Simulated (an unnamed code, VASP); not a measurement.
**CdSe3S: VASP beside the unnamed code**

File INCAR:

```
SYSTEM = CdSe3S
PREC = Accurate ; ENCUT = 600
EDIFF = 1E-6 ; ISMEAR = 0
SIGMA = 0.1 ; LREAL = .False.
LASPH = .True. ; NELM = 60
ALGO = Normal ; ISIF = 3
LWAVE = .False. ; LCHARG = .False.
GGA = PE ; IBRION = 2
NSW = 90 ; EDIFFG = -0.04
```

KPOINTS

```
regular mesh
0
Gamma
  4 4 4
  0 0 0
```

File POSCAR:

```
CdSe3S
1.0
    4.6335792600      0.0000000000      0.0000000000
    0.0000000000      4.6335792600      0.0000000000
    0.0000000000      0.0000000000      5.8631214500
Cd Se S
1 3 1
Direct
    0.0000000000      0.0000000000      0.0000000000
    0.5000000000      0.5000000000      0.1059000000
    0.0000000000      0.5000000000      0.5000000000
    0.5000000000      0.0000000000      0.5000000000
    0.5000000000      0.5000000000      0.6620000000
```

Input for the unnamed code:

```yaml
crystal:
  lattice:
    - [4.63357926, 0.0, 0.0]
    - [0.0, 4.63357926, 0.0]
    - [0.0, 0.0, 5.86312145]
  atoms:
    - { symbol: Cd, position: [0.0, 0.0, 0.0] }
    - { symbol: Se, position: [0.5, 0.5, 0.1059] }
    - { symbol: Se, position: [0.0, 0.5, 0.5] }
    - { symbol: Se, position: [0.5, 0.0, 0.5] }
    - { symbol: S, position: [0.5, 0.5, 0.662] }
basis:
  ecutwfc: 420
kpoints:
  mp_grid: { grid: [4, 4, 4] }
hamiltonian:
  xc: pbe
scf:
  occupations: { method: gaussian, width: 0.1 }
  lower_state_search: "off"
output:
  forces: true
  stress: true
  eigenvalues: true
relax:
  adjacent_minimum: "off"
  f_tol: 0.04
  max_steps: 70
  cell: { stress_tol: 0.4 }
```

Change from the starting cell: species swapped into the NdBPt3 type (P4mm, No. 99).

Alike in both runs: task relaxation of cell and atoms; functional PBE; k mesh 4 × 4 × 4; occupations gaussian, width 0.1 eV; no spin polarisation.

|  | VASP | unnamed code |
| --- | --- | --- |
| version | VASP 6.6.1 | unnamed code |
| potentials or method | VASP PAW PBE potentials, release 64 (Cd, Se, S), cutoff 600 eV | scalar-relativistic, plane waves, PAW |
| valence electrons in the cell | 36 | 74 |

The unnamed code gave:

- gap on the k mesh at the Fermi level, each at its own relaxed structure (eV): none
- relaxed volume (Å³/atom): 30.20
- relaxed cell length with the largest relative difference (Å): 8.526

Q: Which values does VASP return?

A: gap on the k mesh at the Fermi level, each at its own relaxed structure (eV): none; relaxed volume (Å³/atom): 30.60; relaxed cell length with the largest relative difference (Å): 8.631.

A gap of «none» marks a metal or a gap that the smearing closes. VASP's potentials hold 36 valence electrons a cell and the unnamed code's 74, so a difference there can come from the potentials and not from the codes.

Noted on VASP's run: the volume moved by over 15 %.

Cost of the runs:

- unnamed code: 185 s of wall time on 1 thread of an Intel Xeon Platinum 8259CL (Skylake/Cascade Lake), started by `dft run input.yaml --threads 1 --pin off --max-ram 2560MiB --backend cpu --events-out ev --progress --plain --runs-dir out`.

Each time is that of a single run on a host shared with other jobs, which can slow it. The unnamed code's time covers its whole relaxation, of 19 steps. The unnamed code was a development build. These times show the scale of the cost.
